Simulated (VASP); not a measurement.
# Rh (Fm-3m) in VASP: single point with PBEsol

Aim: the single point of Rh with PBEsol.

All numbers are computed with VASP 6.6.1; they aren't measurements. Logs are shortened: lines on timing, memory, paths and dates and some standing lists are left out, and cuts for length are marked.

### 1 The cell of the first run

The structure is cubic, space group Fm-3m (No. 225). Conventional cell: a = 3.780 Å, b = 3.780 Å, c = 3.780 Å, α = 90.00°, β = 90.00°, γ = 90.00°. Rh (site symmetry m-3m) has 12 Rh at 2.67 Å within 3.5 Å.

### 2 Single point, PBEsol

INCAR reads:

```
PREC = Accurate ; ENCUT = 520
EDIFF = 1E-7 ; ISMEAR = 0
SIGMA = 0.1 ; LREAL = F
LASPH = T ; NELM = 60
ALGO = Fast ; ISIF = 2
LWAVE = F ; LCHARG = F
GGA = PS ; NBANDS = 14
```

KPOINTS reads:

```
Automatic mesh
0
Gamma
  48 48 48
```

POSCAR reads:

```
Rh
1.0
    0.0000000000      1.8899810965      1.8899810965
    1.8899810965      0.0000000000      1.8899810965
    1.8899810965      1.8899810965      0.0000000000
Rh
1
Direct
    0.0000000000      0.0000000000      0.0000000000
```

Potentials or basis: VASP PAW PBE potentials, release 64 (Rh_pv).

Launch:

```console
cat potpaw_PBE.64/Rh_pv/POTCAR > POTCAR
mpirun -np 1 vasp_std > vasp.out
```

OUTCAR:

```text
PREC = Accurate
   ENCUT = 520
   EDIFF = 1E-7
   ISMEAR = 0
   LREAL = F
   LASPH = T
   NELM = 60
   ISIF = 2
   GGA = PS

 ion  position               nearest neighbor table
   1  0.000  0.000  0.000-

  LATTYP: Found a face centered cubic cell.
 ALAT       =     3.7799621930

  Lattice vectors:

 A1 = (   0.0000000000,   1.8899810965,   1.8899810965)
 A2 = (   1.8899810965,   0.0000000000,   1.8899810965)
 A3 = (   1.8899810965,   1.8899810965,   0.0000000000)

Analysis of symmetry for initial positions (statically):
=====================================================================
 Subroutine PRICEL returns:
 Original cell was already a primitive cell.

 Routine SETGRP: Setting up the symmetry group for a
 face centered cubic supercell.

 Subroutine GETGRP returns: Found 48 space group operations
 (whereof 48 operations were pure point group operations)
 out of a pool of 48 trial point group operations.

The static configuration has the point symmetry O_h .

Analysis of symmetry for dynamics (positions and initial velocities):
=====================================================================
 Subroutine PRICEL returns:
 Original cell was already a primitive cell.

 Routine SETGRP: Setting up the symmetry group for a
 face centered cubic supercell.

 Subroutine GETGRP returns: Found 48 space group operations
 (whereof 48 operations were pure point group operations)
 out of a pool of 48 trial point group operations.

The dynamic configuration has the point symmetry O_h .

 Subroutine INISYM returns: Found 48 space group operations
 (whereof 48 operations are pure point group operations),
 and found     1 'primitive' translations

----------------------------------------------------------------------------------------

                                     Primitive cell

  volume of cell :      13.5021

  direct lattice vectors                    reciprocal lattice vectors
     0.000000000  1.889981096  1.889981096    -0.264552911  0.264552911  0.264552911
     1.889981096  0.000000000  1.889981096     0.264552911 -0.264552911  0.264552911
     1.889981096  1.889981096  0.000000000     0.264552911  0.264552911 -0.264552911

  length of vectors
     2.672836899  2.672836899  2.672836899     0.458219082  0.458219082  0.458219082

  position of ions in fractional coordinates (direct lattice)
     0.000000000  0.000000000  0.000000000

  ion indices of the primitive-cell ions
   primitive index   ion index
                 1           1

----------------------------------------------------------------------------------------

 KPOINTS: Automatic mesh

Automatic generation of k-mesh.
 Grid dimensions read from file:
 generate k-points for:   48   48   48

 Generating k-lattice:

  Cartesian coordinates                     Fractional coordinates (reciprocal lattice)
    -0.005511519  0.005511519  0.005511519     0.020833333  0.000000000  0.000000000
     0.005511519 -0.005511519  0.005511519     0.000000000  0.020833333  0.000000000
     0.005511519  0.005511519 -0.005511519     0.000000000  0.000000000  0.020833333

  Length of vectors
     0.009546231  0.009546231  0.009546231

  Shift w.r.t. Gamma in fractional coordinates (k-lattice)
     0.000000000  0.000000000  0.000000000

 Subroutine IBZKPT returns following result:
 ===========================================

 Found   2769 irreducible k-points:

 Following reciprocal coordinates:
            Coordinates               Weight
  0.000000  0.000000  0.000000      1.000000
  0.020833  0.000000  0.000000      8.000000
  0.041667  0.000000  0.000000      8.000000
  0.062500  0.000000  0.000000      8.000000
  0.083333  0.000000  0.000000      8.000000
  0.104167  0.000000  0.000000      8.000000
[... 16 lines left out ...]
  0.458333  0.000000  0.000000      8.000000
  0.479167  0.000000  0.000000      8.000000
 [... further k-points ...]
   k-points           NKPTS =   2769   k-points in BZ     NKDIM =   2769   number of bands    NBANDS=     14
   number of dos      NEDOS =    301   number of ions     NIONS =      1
   total plane-waves  NPLWV =   8000
   dimension x,y,z NGX =    20 NGY =   20 NGZ =   20
   dimension x,y,z NGXF=    40 NGYF=   40 NGZF=   40
   ions per type =               1
   NGX,Y,Z   is equivalent  to a cutoff of  12.44, 12.44, 12.44 a.u.
   NGXF,Y,Z  is equivalent  to a cutoff of  24.88, 24.88, 24.88 a.u.
 SYSTEM =  unknown system
   PREC   = accura    normal or accurate (medium, high low for compatibility)
   ISTART =      0    job   : 0-new  1-cont  2-samecut
   ICHARG =      2    charge: 1-file 2-atom 10-const
   ISPIN  =      1    spin polarized calculation?
   LNONCOLLINEAR =      F non collinear calculations
   LSORBIT =      F    spin-orbit coupling
   LASPH  =      T    aspherical Exc in radial PAW
   ENCUT  =  520.0 eV  38.22 Ry    6.18 a.u.   4.97  4.97  4.97*2*pi/ulx,y,z
   NELM   =     60;   NELMIN=  2; NELMDL= -5     # of ELM steps
   EDIFF  = 0.1E-06   stopping-criterion for ELM
   LREAL  =      F    real-space projection
   EDIFFG = 0.1E-05   stopping-criterion for IOM
   NSW    =      0    number of steps for IOM
   IBRION =     -1    ionic relax: 0-MD 1-quasi-New 2-CG
   NFREE  =      0    steps in history (QN), initial steepest desc. (CG)
   ISIF   =      2    stress and relaxation
   ISYM   =      2    0-nonsym 1-usesym 2-fastsym
   POTIM  = 0.5000    time-step for ionic-motion
   TEBEG  =    0.0;   TEEND  =   0.0 temperature during run
   PSTRESS=    0.0 pullay stress
   NELECT =      15.0000    total number of electrons
   NUPDOWN=      -1.0000    fix difference up-down
   EMIN   =  10.00;   EMAX   =-10.00  energy-range for DOS
   EFERMI =   0.00;   METHOD = LEGACY
   ISMEAR =     0;   SIGMA  =   0.10  broadening in eV -4-tet -1-fermi 0-gaus
   EFERMI_NEDOS =   21; number of points for ismear=-14 and -15
   IALGO  =     68    algorithm
   IMIX   =      4    mixing-type and parameters
     AMIX     =   0.40;   BMIX     =  1.00
     AMIX_MAG =   1.60;   BMIX_MAG =  1.00
  volume/ion in A,a.u.               =      13.50        91.12
  Fermi-wavevector in a.u.,A,eV,Ry     =   1.695526  3.204080 39.114144  2.874808
  Thomas-Fermi vector in A             =   2.776554
   LORBIT       =      0    0 simple, 1 ext, 2 COOP (PROOUT), +10 PAW based schemes
   GGA     = PS    functional components
   LHFCALC =     F    Hartree Fock is set to
   AEXX    =    0.0000 exact exchange contribution
   IVDW    =     0    specifies the selected vdW correction
   LEPSILON=     F    determine dielectric tensor
   LRPA    =     F    only Hartree local field effects (RPA)
 non-spin polarized calculation
 RMM-DIIS sequential band-by-band and
 Gauss-broadening in eV      SIGMA  =   0.10
  energy-cutoff  :      520.00
  volume of cell :       13.50
 maximum number of plane-waves:       380
   NGX =  9   NGY =  9   NGZ =  9

 number of electron      15.0000006 magnetization

 Free energy of the ion-electron system (eV)
  ---------------------------------------------------
  ext. energy  EPLUGINS =         0.00000000
  ---------------------------------------------------
  free energy    TOTEN  =        -8.14123461 eV

  energy without entropy =       -8.13511518  energy(sigma->0) =       -8.13817489

 E-fermi :  12.0882     XC(G=0): -14.3354

 val. band max:       12.0879220867   @ k =  -0.3333   0.2917   0.0625
 cond. band min:      12.0886148361   @ k =   0.5000   0.4375   0.0417
 fundamental gap:      0.0006927493
 Fermi energy:        12.0882266438

 k-point     1 :       0.0000    0.0000    0.0000
  band No.  band energies     occupation
      1     -34.2779      2.00000
      2     -34.2779      2.00000
      3     -34.2779      2.00000
      4       3.9012      2.00000
      5       8.9051      2.00000
      6       8.9051      2.00000
      7       8.9051      2.00000
      8      11.0788      2.00000
      9      11.0788      2.00000
     10      28.0091      0.00000
     11      32.4001      0.00000
     12      33.5638      0.00000
     13      33.5638      0.00000
     14      33.5638      0.00000

 k-point     2 :       0.0208    0.0000    0.0000
  band No.  band energies     occupation
      1     -34.2814      2.00000
      2     -34.2783      2.00000
      3     -34.2783      2.00000
      4       3.9192      2.00000
      5       8.8967      2.00000
      6       8.9124      2.00000
      7       8.9124      2.00000
      8      11.0745      2.00000
      9      11.0745      2.00000
     10      28.0362      0.00000
     11      32.3999      0.00000
     12      33.4527      0.00000
     13      33.5905      0.00000
     14      33.5905      0.00000

 k-point     3 :       0.0417    0.0000    0.0000
  band No.  band energies     occupation
      1     -34.2917      2.00000
      2     -34.2797      2.00000
      3     -34.2797      2.00000
      4       3.9730      2.00000
      5       8.8720      2.00000
      6       8.9339      2.00000
      7       8.9339      2.00000
      8      11.0620      2.00000
      9      11.0620      2.00000
     10      28.1165      0.00000
     11      32.3990      0.00000
     12      33.1467      0.00000
     13      33.6702      0.00000
     14      33.6702      0.00000
[... 324 lines left out ...]
 k-point    23 :       0.4583    0.0000    0.0000
  band No.  band energies     occupation
      1     -35.0488      2.00000
      2     -34.3841      2.00000
      3     -34.3841      2.00000
      4       5.7876      2.00000
      5       8.8495      2.00000
      6       8.8495      2.00000
      7      12.4496      0.00000
      8      12.6241      0.00000
      9      12.6241      0.00000
     10      21.2066      0.00000
     11      27.6047      0.00000
     12      32.4027      0.00000
     13      33.6295      0.00000
     14      33.6295      0.00000

 k-point    24 :       0.4792    0.0000    0.0000
  band No.  band energies     occupation
      1     -35.0585      2.00000
      2     -34.3855      2.00000
      3     -34.3855      2.00000
      4       5.7747      2.00000
      5       8.8350      2.00000
      6       8.8350      2.00000
      7      12.6514      0.00000
      8      12.6715      0.00000
      9      12.6715      0.00000
     10      20.9543      0.00000
     11      27.5418      0.00000
     12      32.4025      0.00000
     13      33.5074      0.00000
     14      33.5074      0.00000

 [... further k-points ...]

------------------------ aborting loop because EDIFF is reached ----------------------------------------

  FORCE on cell =-STRESS in cart. coord.  units (eV):
  Direction    XX          YY          ZZ          XY          YZ          ZX
  --------------------------------------------------------------------------------------
  -------------------------------------------------------------------------------------
  Total       -0.0052554     -0.0052554     -0.0052554     -0.0000000      0.0000000      0.0000000
  in kB       -0.6236110     -0.6236110     -0.6236110     -0.0000000      0.0000000      0.0000000
  external PRESSURE =      -0.6236110 kB  Pullay stress =       0.0000000 kB

 VOLUME and BASIS-vectors are now :
 -----------------------------------------------------------------------------
  energy-cutoff  :      520.00
  volume of cell :       13.50
      direct lattice vectors                 reciprocal lattice vectors
     0.000000000  1.889981096  1.889981096    -0.264552911  0.264552911  0.264552911
     1.889981096  0.000000000  1.889981096     0.264552911 -0.264552911  0.264552911
     1.889981096  1.889981096  0.000000000     0.264552911  0.264552911 -0.264552911

 POSITION                                       TOTAL-FORCE (eV/Angst)
 -----------------------------------------------------------------------------------
      0.00000      0.00000      0.00000        -0.000000     -0.000000      0.000000
 -----------------------------------------------------------------------------------
    total drift:                               -0.000000     -0.000000     -0.000000

  FREE ENERGIE OF THE ION-ELECTRON SYSTEM (eV)
  ---------------------------------------------------
  free  energy   TOTEN  =        -8.1412346057 eV

  energy  without entropy=       -8.1351151779  energy(sigma->0) =       -8.13817489
```

It took 7.7 min on 1 thread of Oxide Virtual Turin-like, shared host; peak memory 0.51 GiB.

Results:

* Free energy: -8.1412 eV
* Pressure: -0.1 GPa
* Band gap on the k mesh: zero (an odd number of electrons rules out a gap without spin polarisation)

Levels at points of the mesh, in eV from the Fermi level:
| k point | band 5 | band 6 | band 7 | band 8 | band 9 | band 10 |
| --- | --- | --- | --- | --- | --- | --- |
| (0.00, 0.00, 0.00) | -3.18 | -3.18 | -3.18 | -1.01 | -1.01 | 15.92 |
| (0.50, 0.00, 0.00) | -3.26 | -3.26 | 0.60 | 0.60 | 0.63 | 8.78 |
| (0.50, 0.50, 0.00) | -6.14 | 0.58 | 1.03 | 1.03 | 3.20 | 12.46 |

Caveat: the PAW data sets were made with another functional, which shifts forces and pressure a little.
